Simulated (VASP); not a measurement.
# CdTe in VASP: notebook

Runs on CdTe. Level: PBE+D3(BJ). Tasks: single point.

Program: VASP 6.6.1. These are calculated values, not measurements. Logs are shortened: lines on timing, memory, paths and dates and some standing lists are left out, and cuts for length are marked.

### 1 The cell of the first run

The cell holds a slab with vacuum, 2 atoms: a = 4.680 Å, b = 4.680 Å, c = 20.564 Å, α = 90.00°, β = 90.00°, γ = 120.00°.

### 2 Single point, PBE+D3(BJ)

Contents of INCAR:

```
PREC     = Accurate       # precision mode
ENCUT    = 400            # plane-wave cutoff, eV
EDIFF    = 1E-6           # SCF threshold, eV
ISMEAR   = 0              # smearing method
SIGMA    = 0.05           # smearing width, eV
LREAL    = False          # projectors in reciprocal space
LASPH    = True           # aspherical terms in the spheres
NELM     = 120            # most SCF steps
ALGO     = Normal         # electronic algorithm
ISIF     = 2              # what is computed and relaxed
LWAVE    = False          # write WAVECAR
LCHARG   = True           # write CHGCAR
LDIPOL   = True         
IDIPOL   = 3            
DIPOL    = 0.5 0.5 0.500
GGA      = PE             # functional
IVDW     = 12             # dispersion correction
LELF     = True           # ELF
LVHAR    = True         
LVACPOTAV= True         
NBANDS   = 16             # bands
GGA_COMPAT= False        
NELMDL   = -8
```

Contents of KPOINTS:

```
regular mesh
0
Gamma
  9 9 1
```

Contents of POSCAR:

```
CdTe
1.0
    4.6796991546      0.0000000000      0.0000000000
   -2.3398495773      4.0527383500      0.0000000000
    0.0000000000      0.0000000000     20.5639999383
Cd Te
1 1
Direct
    0.3333333333      0.6666666667      0.5126672262
    0.6666666667      0.3333333333      0.4873327738
```

Potentials or basis: VASP PAW PBE potentials, release 64 (Cd, Te).

Started as:

```console
$ cat potpaw_PBE.64/Cd/POTCAR potpaw_PBE.64/Te/POTCAR > POTCAR
$ mpirun -np 1 vasp_std > vasp.out
```

OUTCAR:

```text
PREC = Accurate
   ENCUT = 400
   EDIFF = 1E-6
   ISMEAR = 0
   LREAL = False
   LASPH = True
   NELM = 120
   ISIF = 2
   GGA = PE
   IVDW = 12
   NELMDL = -8
 IVDW          = 12

 ion  position               nearest neighbor table
   1  0.333  0.667  0.513-   2 2.75   2 2.75   2 2.75
   2  0.667  0.333  0.487-   1 2.75   1 2.75   1 2.75

  LATTYP: Found a hexagonal cell.
 ALAT       =     4.6796991546
 C/A-ratio  =     4.3942995605

  Lattice vectors:

 A1 = (   4.6796991546,   0.0000000000,   0.0000000000)
 A2 = (  -2.3398495773,   4.0527383500,   0.0000000000)
 A3 = (   0.0000000000,   0.0000000000,  20.5639999383)

Analysis of symmetry for initial positions (statically):
=====================================================================
 Subroutine PRICEL returns:
 Original cell was already a primitive cell.

 Routine SETGRP: Setting up the symmetry group for a
 hexagonal supercell.

 Subroutine GETGRP returns: Found  6 space group operations
 (whereof  6 operations were pure point group operations)
 out of a pool of 24 trial point group operations.

The static configuration has the point symmetry C_3v.

Analysis of symmetry for dynamics (positions and initial velocities):
=====================================================================
 Subroutine PRICEL returns:
 Original cell was already a primitive cell.

 Routine SETGRP: Setting up the symmetry group for a
 hexagonal supercell.

 Subroutine GETGRP returns: Found  6 space group operations
 (whereof  6 operations were pure point group operations)
 out of a pool of 24 trial point group operations.

The dynamic configuration has the point symmetry C_3v.

 Subroutine INISYM returns: Found  6 space group operations
 (whereof  6 operations are pure point group operations),
 and found     1 'primitive' translations

----------------------------------------------------------------------------------------

                                     Primitive cell

  volume of cell :     390.0085

  direct lattice vectors                    reciprocal lattice vectors
     4.679699155  0.000000000  0.000000000     0.213688950  0.123373373  0.000000000
    -2.339849577  4.052738350  0.000000000     0.000000000  0.246746746  0.000000000
     0.000000000  0.000000000 20.563999938     0.000000000  0.000000000  0.048628672

  length of vectors
     4.679699155  4.679699155 20.563999938     0.246746746  0.246746746  0.048628672

  position of ions in fractional coordinates (direct lattice)
     0.333333333  0.666666667  0.512667226
     0.666666667  0.333333333  0.487332774
[... 68 lines left out ...]
   IBRION =     -1    ionic relax: 0-MD 1-quasi-New 2-CG
   NFREE  =      0    steps in history (QN), initial steepest desc. (CG)
   ISIF   =      2    stress and relaxation
   ISYM   =      2    0-nonsym 1-usesym 2-fastsym
   POTIM  = 0.5000    time-step for ionic-motion
   TEBEG  =    0.0;   TEEND  =   0.0 temperature during run
   PSTRESS=    0.0 pullay stress
   NELECT =      18.0000    total number of electrons
   NUPDOWN=      -1.0000    fix difference up-down
   EMIN   =  10.00;   EMAX   =-10.00  energy-range for DOS
   EFERMI =   0.00;   METHOD = LEGACY
   ISMEAR =     0;   SIGMA  =   0.05  broadening in eV -4-tet -1-fermi 0-gaus
   EFERMI_NEDOS =   21; number of points for ismear=-14 and -15
   IALGO  =     38    algorithm
   IMIX   =      4    mixing-type and parameters
     AMIX     =   0.40;   BMIX     =  1.00
     AMIX_MAG =   1.60;   BMIX_MAG =  1.00
  volume/ion in A,a.u.               =     195.00      1315.95
  Fermi-wavevector in a.u.,A,eV,Ry     =   0.587229  1.109702  4.691807  0.344838
  Thomas-Fermi vector in A             =   1.634021
   LORBIT       =      0    0 simple, 1 ext, 2 COOP (PROOUT), +10 PAW based schemes
   GGA     = PE    functional components
   LHFCALC =     F    Hartree Fock is set to
   AEXX    =    0.0000 exact exchange contribution
   IVDW    =    12    specifies the selected vdW correction
   LEPSILON=     F    determine dielectric tensor
   LRPA    =     F    only Hartree local field effects (RPA)
 non-spin polarized calculation
 Gauss-broadening in eV      SIGMA  =   0.05
  energy-cutoff  :      400.00
  volume of cell :      390.01
 maximum number of plane-waves:      7165
 NGX is ok and might be reduce to    32
   NGX = 15   NGY = 15   NGZ = 67

 number of electron      18.0000011 magnetization

 dipolmoment           0.000000      0.000000     -0.077747 electrons x Angstroem

 Free energy of the ion-electron system (eV)
  ---------------------------------------------------
  ext. energy  EPLUGINS =         0.00000000
  ---------------------------------------------------
  free energy    TOTEN  =        -4.31217692 eV

  energy without entropy =       -4.31217692  energy(sigma->0) =       -4.31217692

 E-fermi :  -3.8913     XC(G=0):  -2.0657

 val. band max:       -4.1130286991   @ k =   0.0000   0.0000   0.0000
 cond. band min:      -2.8384002599   @ k =   0.0000   0.0000   0.0000
 fundamental gap:      1.2746284392
 Fermi energy:        -3.8912585038

 k-point     1 :       0.0000    0.0000    0.0000
  band No.  band energies     occupation
      1     -14.4805      2.00000
      2     -12.1311      2.00000
      3     -12.1311      2.00000
      4     -11.8651      2.00000
      5     -11.8651      2.00000
      6     -11.6935      2.00000
[... 205 lines left out ...]
      3     -11.9677      2.00000
      4     -11.8998      2.00000
      5     -11.8780      2.00000
      6     -11.3308      2.00000
[... 8 lines left out ...]
     15       3.4082      0.00000
     16       3.5113      0.00000

------------------------ aborting loop because EDIFF is reached ----------------------------------------

 Edisp (eV)   -0.30219

 E8    (eV) :    -0.1448

  FORCE on cell =-STRESS in cart. coord.  units (eV):
  Direction    XX          YY          ZZ          XY          YZ          ZX
  --------------------------------------------------------------------------------------
  -------------------------------------------------------------------------------------
  Total      -0.04114    -0.04114    -0.12529     0.00000     0.00000    -0.00000
  in kB      -0.16902    -0.16902    -0.51472     0.00000     0.00000    -0.00000
  external pressure =       -0.28 kB  Pullay stress =        0.00 kB

 VOLUME and BASIS-vectors are now :
 -----------------------------------------------------------------------------
  energy-cutoff  :      400.00
  volume of cell :      390.01
      direct lattice vectors                 reciprocal lattice vectors
     4.679699155  0.000000000  0.000000000     0.213688950  0.123373373  0.000000000
    -2.339849577  4.052738350  0.000000000     0.000000000  0.246746746  0.000000000
     0.000000000  0.000000000 20.563999938     0.000000000  0.000000000  0.048628672

 POSITION                                       TOTAL-FORCE (eV/Angst)
 -----------------------------------------------------------------------------------
     -0.00000      2.70183     10.54249        -0.000000      0.000000      0.016318
      2.33985      1.35091     10.02151         0.000000     -0.000000     -0.016318
 -----------------------------------------------------------------------------------
    total drift:                                0.000000     -0.000000     -0.000381

  FREE ENERGIE OF THE ION-ELECTRON SYSTEM (eV)
  ---------------------------------------------------
  free  energy   TOTEN  =        -4.6143648127 eV

  energy  without entropy=       -4.6143648127  energy(sigma->0) =       -4.61436481

 vacuum level on the upper side and lower side of the slab         0.908         1.652
```

OSZICAR:

```text
N       E                     dE             d eps       ncg     rms          rms(c)
DAV:   1     0.125973151877E+03    0.12597E+03   -0.45957E+03   384   0.610E+02
DAV:   2     0.590187549105E+01   -0.12007E+03   -0.11103E+03   504   0.161E+02
DAV:   3    -0.452261094113E+01   -0.10424E+02   -0.10369E+02   472   0.641E+01
[... 15 lines left out ...]
DAV:  19    -0.431214987015E+01   -0.15503E-04   -0.13527E-06   424   0.382E-03    0.315E-03
DAV:  20    -0.431216729988E+01   -0.17430E-04   -0.71660E-07   344   0.252E-03    0.152E-03
DAV:  21    -0.431217075220E+01   -0.34523E-05   -0.78846E-08   368   0.139E-03    0.159E-03
DAV:  22    -0.431217647960E+01   -0.57274E-05   -0.17861E-07   296   0.116E-03    0.123E-03
DAV:  23    -0.431217691639E+01   -0.43679E-06   -0.13448E-08   384   0.366E-04
   1 F= -.46143648E+01 E0= -.46143648E+01  d E =-.199134E-11
```

stdout:

```text
POSCAR found type information on POSCAR CdTe
 POSCAR found :  2 types and       2 ions
 scaLAPACK will be used
 LDA part: xc-table for (Slater+PW92), standard interpolation
 POSCAR, INCAR and KPOINTS ok, starting setup
 FFT: planning ... GRIDC
 FFT: planning ... GRID_SOFT
 FFT: planning ... GRID
 WAVECAR not read
 entering main loop
 -----------------------------------------------------------------------------
|                                                                             |
|           W    W    AA    RRRRR   N    N  II  N    N   GGGG   !!!           |
|           W    W   A  A   R    R  NN   N  II  NN   N  G    G  !!!           |
|           W    W  A    A  R    R  N N  N  II  N N  N  G       !!!           |
|           W WW W  AAAAAA  RRRRR   N  N N  II  N  N N  G  GGG   !            |
|           WW  WW  A    A  R   R   N   NN  II  N   NN  G    G                |
|           W    W  A    A  R    R  N    N  II  N    N   GGGG   !!!           |
|                                                                             |
|     Did not find any points to average over, which means that no vacuum     |
|     field-free region was found. Please increase the size of  your cell     |
|     in the dimension of the dipole correction to obtain accurate            |
|     workfunction values.                                                    |
|                                                                             |
 -----------------------------------------------------------------------------
```

Run time: 2.9 min. Hardware: 1 thread of Intel Xeon 8259CL, shared host; peak memory 0.4 GiB.

What came out:

* Free energy: -4.6144 eV
* Largest force: 0.016 eV/Å
* Band gap on the k mesh: 1.27 eV
* Dispersion energy per atom: -0.151 eV

Forces on the atoms (eV/Å):
```
Cd   0.000  0.000  0.016
Te   0.000  0.000 -0.016
```

Caveat: spin-orbit coupling is left out, which moves the levels of the heavy elements.

### 3 Single point, PBE+D3(BJ)

This run uses another cell than the first one.

Contents of INCAR:

```
SYSTEM = CdTe
ALGO = Normal ; DIPOL = 0.5 0.5 0.500
EDIFF = 1E-6 ; ENCUT = 400
GGA = PE ; GGA_COMPAT = .False.
IDIPOL = 3 ; ISIF = 2
ISMEAR = 0 ; IVDW = 12
LASPH = .True. ; LCHARG = .True.
LDIPOL = .True. ; LELF = .True.
LREAL = .False. ; LVACPOTAV = .True.
LVHAR = .True. ; LWAVE = .False.
NBANDS = 16 ; NELM = 120
NELMDL = -8 ; PREC = Accurate
SIGMA = 0.05
```

Contents of KPOINTS:

```
k-points
0
Gamma
  9 9 1
  0 0 0
```

Contents of POSCAR:

```
CdTe
1.0
    4.7856987000      0.0000000000      0.0000000000
   -2.3928493500      4.1445366400      0.0000000000
    0.0000000000      0.0000000000     20.5639999383
Cd Te
1 1
Direct
    0.3333333300      0.6666666700      0.5137132839
    0.6666666700      0.3333333300      0.4862867161
```

Potentials or basis: VASP PAW PBE potentials, release 64 (Cd, Te).

Started as:

```console
$ cat potpaw_PBE.64/Cd/POTCAR potpaw_PBE.64/Te/POTCAR > POTCAR
$ mpirun -np 1 vasp_std > vasp.out
```

OUTCAR:

```text
SYSTEM = CdTe
   EDIFF = 1E-6
   ENCUT = 400
   GGA = PE
   ISIF = 2
   ISMEAR = 0
   IVDW = 12
   LASPH = .True.
   LREAL = .False.
   NELM = 120
   NELMDL = -8
   PREC = Accurate
 IVDW          = 12

 ion  position               nearest neighbor table
   1  0.333  0.667  0.514-   2 2.82   2 2.82   2 2.82
   2  0.667  0.333  0.486-   1 2.82   1 2.82   1 2.82

  LATTYP: Found a hexagonal cell.
 ALAT       =     4.7856987000
 C/A-ratio  =     4.2969692050

  Lattice vectors:

 A1 = (   4.7856987000,   0.0000000000,   0.0000000000)
[... 403 lines left out ...]

 Edisp (eV)   -0.28468

 E8    (eV) :    -0.1359

  FORCE on cell =-STRESS in cart. coord.  units (eV):
  Direction    XX          YY          ZZ          XY          YZ          ZX
  --------------------------------------------------------------------------------------
  -------------------------------------------------------------------------------------
  Total      -1.43265    -1.43265    -0.21463     0.00000     0.00000    -0.00000
  in kB      -5.62758    -5.62758    -0.84310     0.00000     0.00000    -0.00000
  external pressure =       -4.03 kB  Pullay stress =        0.00 kB

 VOLUME and BASIS-vectors are now :
 -----------------------------------------------------------------------------
  energy-cutoff  :      400.00
  volume of cell :      407.88
      direct lattice vectors                 reciprocal lattice vectors
     4.785698700  0.000000000  0.000000000     0.208955904  0.120640748  0.000000000
    -2.392849350  4.144536640  0.000000000     0.000000000  0.241281496  0.000000000
     0.000000000  0.000000000 20.563999938     0.000000000  0.000000000  0.048628672

 POSITION                                       TOTAL-FORCE (eV/Angst)
 -----------------------------------------------------------------------------------
     -0.00000      2.76302     10.56400        -0.000000      0.000000     -0.147681
      2.39285      1.38151     10.00000         0.000000     -0.000000      0.147681
 -----------------------------------------------------------------------------------
    total drift:                                0.000004     -0.000002     -0.000285

  FREE ENERGIE OF THE ION-ELECTRON SYSTEM (eV)
  ---------------------------------------------------
  free  energy   TOTEN  =        -4.5833211736 eV

  energy  without entropy=       -4.5833211736  energy(sigma->0) =       -4.58332117

 vacuum level on the upper side and lower side of the slab         0.835         1.618
```

OSZICAR:

```text
N       E                     dE             d eps       ncg     rms          rms(c)
DAV:   1     0.130474934576E+03    0.13047E+03   -0.46192E+03   384   0.613E+02
DAV:   2     0.630141929638E+01   -0.12417E+03   -0.11359E+03   504   0.157E+02
DAV:   3    -0.451477888832E+01   -0.10816E+02   -0.10770E+02   432   0.646E+01
[... 16 lines left out ...]
DAV:  20    -0.429863183195E+01   -0.13723E-04   -0.65074E-07   352   0.238E-03    0.190E-03
DAV:  21    -0.429863648902E+01   -0.46571E-05   -0.72681E-08   336   0.114E-03    0.131E-03
DAV:  22    -0.429864017750E+01   -0.36885E-05   -0.10237E-07   312   0.775E-04    0.660E-04
DAV:  23    -0.429864127349E+01   -0.10960E-05   -0.28961E-08   328   0.662E-04    0.187E-04
DAV:  24    -0.429864158313E+01   -0.30963E-06   -0.10097E-08   344   0.380E-04
   1 F= -.45833212E+01 E0= -.45833212E+01  d E =-.313527E-11
```

stdout:

```text
POSCAR found type information on POSCAR CdTe
 POSCAR found :  2 types and       2 ions
 scaLAPACK will be used
 LDA part: xc-table for (Slater+PW92), standard interpolation
 POSCAR, INCAR and KPOINTS ok, starting setup
 FFT: planning ... GRIDC
 FFT: planning ... GRID_SOFT
 FFT: planning ... GRID
 WAVECAR not read
 entering main loop
 -----------------------------------------------------------------------------
|                                                                             |
|           W    W    AA    RRRRR   N    N  II  N    N   GGGG   !!!           |
|           W    W   A  A   R    R  NN   N  II  NN   N  G    G  !!!           |
|           W    W  A    A  R    R  N N  N  II  N N  N  G       !!!           |
|           W WW W  AAAAAA  RRRRR   N  N N  II  N  N N  G  GGG   !            |
|           WW  WW  A    A  R   R   N   NN  II  N   NN  G    G                |
|           W    W  A    A  R    R  N    N  II  N    N   GGGG   !!!           |
|                                                                             |
|     Did not find any points to average over, which means that no vacuum     |
|     field-free region was found. Please increase the size of  your cell     |
|     in the dimension of the dipole correction to obtain accurate            |
|     workfunction values.                                                    |
|                                                                             |
 -----------------------------------------------------------------------------
```

It took 2.9 min on 1 thread of Intel Xeon 8259CL, shared host; peak memory 0.37 GiB.

Results:

| Item | Value |
| --- | --- |
| Free energy | -4.5833 eV |
| Largest force | 0.148 eV/Å |
| Band gap on the k mesh | 1.14 eV |
| Dispersion energy per atom | -0.142 eV |

Forces in eV/Å, atoms in the order of the input:
```
Cd   0.000  0.000 -0.148
Te   0.000  0.000  0.148
```

Levels at points of the mesh, in eV from the valence-band top:
| k point | band 7 | band 8 | band 9 | band 10 | band 11 | band 12 |
| --- | --- | --- | --- | --- | --- | --- |
| (0.00, 0.00, 0.00) | -1.19 | 0.00 | 0.00 | 1.14 | 4.12 | 5.34 |

Caveat: spin-orbit coupling is left out, which moves the levels of the heavy elements.

### 4 Single point, PBE+D3(BJ)

Contents of INCAR:

```
ALGO = Normal ; DIPOL = 0.5 0.5 0.437
EDIFF = 1E-6 ; ENCUT = 400
GGA = PE ; GGA_COMPAT = F
IDIPOL = 3 ; ISIF = 2
ISMEAR = 0 ; IVDW = 12
LASPH = T ; LCHARG = F
LDIPOL = T ; LREAL = F
LWAVE = F ; NBANDS = 46
NELM = 120 ; NELMDL = -8
PREC = Accurate ; SIGMA = 0.05
```

Contents of KPOINTS:

```
k-points
0
Gamma
  3 3 1
```

Contents of POSCAR:

```
CdTe
1.0
    9.3593983092      0.0000000000      0.0000000000
   -4.6796991546      8.1054766999      0.0000000000
    0.0000000000      0.0000000000     23.3709776790
Cd Te
4 4
Direct
    0.1364906995      0.3121203924      0.4368669433
    0.1294797981      0.8099313709      0.4443724739
    0.6358305665      0.3174425159      0.4453232573
    0.6373141597      0.8094276591      0.4451529294
    0.3037005072      0.1431153985      0.4126183644
    0.3037555738      0.6496473259      0.4140671314
    0.7984558646      0.1445948838      0.4167668626
    0.8016696473      0.6458020715      0.4840898887
```

Started as:

```console
$ cat potpaw_PBE.64/Cd/POTCAR potpaw_PBE.64/Te/POTCAR > POTCAR
$ mpirun -np 1 vasp_std > vasp.out
```

Wall time 25 min (1 thread of Intel Xeon 8259CL, shared host); peak memory 1.2 GiB.

The run converged. Its results:

```
Free energy                : -18.6795 eV
Largest force              : 0.034 eV/Å
Band gap on the k mesh     : 1.54 eV
Dispersion energy per atom : -0.146 eV
```

Forces on the atoms (eV/Å):
```
Cd  -0.002  0.023 -0.025
Cd   0.000 -0.018  0.004
Cd   0.012  0.009 -0.008
Cd  -0.006 -0.004  0.000
Te  -0.011  0.013  0.013
Te   0.002 -0.021  0.011
Te  -0.002 -0.004 -0.005
Te   0.007  0.002  0.010
```

Levels at points of the mesh, in eV from the valence-band top:
| k point | band 33 | band 34 | band 35 | band 36 | band 37 | band 38 | band 39 | band 40 |
| --- | --- | --- | --- | --- | --- | --- | --- | --- |
| (0.00, 0.00, 0.00) | -0.28 | -0.24 | -0.01 | 0.00 | 1.54 | 2.61 | 2.85 | 2.86 |

Caveat: spin-orbit coupling is left out, which moves the levels of the heavy elements.

### 5 Overview

| cell | k mesh | gap on the mesh (eV) | largest force (eV/Å) |
| --- | --- | --- | --- |
| a = 4.680, b = 4.680, c = 20.564 Å, angles 90.0, 90.0, 120.0°, 2 atoms, atomic positions A | 9 × 9 × 1 | 1.27 | 0.02 |
| a = 4.786, b = 4.786, c = 20.564 Å, angles 90.0, 90.0, 120.0°, 2 atoms, atomic positions B | 9 × 9 × 1 | 1.14 | 0.15 |
| a = 9.359, b = 9.359, c = 23.371 Å, angles 90.0, 90.0, 120.0°, 8 atoms, atomic positions C | 3 × 3 × 1 | 1.54 | 0.03 |

Alike in all rows: task single point; level PBE+D3(BJ); potentials or basis VASP PAW PBE potentials, release 64 (Cd, Te); no spin polarisation; cutoff (eV) 400; smearing gaussian 0.05 eV.

Caveats: spin-orbit coupling is left out, which moves the levels of the heavy elements.

Total energies depend on the potentials used, so only differences within one code and one set of settings carry meaning.
